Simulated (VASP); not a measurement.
The system is Tl.

```xyz
1
Lattice="3.2514 0.0000 0.0000 0.0000 3.2514 0.0000 0.0000 0.0000 3.2514" Properties=species:S:1:pos:R:3 pbc="T T T"
Tl    0.0000    0.0000    0.0000
```

This isn't the form of Tl at room conditions, which is hcp.

Base run:

- Program: VASP 6.6.1
- Functional: PBE
- Potentials or basis: VASP PAW PBE potentials, release 64 (Tl_d)
- Cutoff: 500 eV
- k mesh: 13 × 13 × 13
- Occupations: fermi-dirac, width 0.08 eV
- Spin: no spin polarisation

Its results: band gap on the k mesh zero (an odd number of electrons rules out a gap without spin polarisation); pressure 0.0 GPa.

Q: The run is repeated on the same cell with these changes: functional from PBE to PBEsol; cutoff from 500 eV to 400 eV; further incar settings from ALGO = Normal; EDIFF = 1e-06; NBANDS = 12 to ALGO = Normal; EDIFF = 1e-08; NBANDS = 12. What comes out?

A: Band gap on the k mesh zero (an odd number of electrons rules out a gap without spin polarisation); pressure -2.4 GPa.

Caveats: spin-orbit coupling is left out, which moves the levels of the heavy elements; the PAW data sets were made with another functional, which shifts forces and pressure a little (at least some runs).

Of two timed runs behind this, the shorter needed 10 s of wall time and the longer 17 s, on one MPI rank of Intel Xeon (Emerald Rapids) or Intel Xeon 8481C. For example: PBE single point, 10 s. Launch command: `mpirun -np 1 vasp_std > vasp.out`. The hosts were shared, so the times are rough.
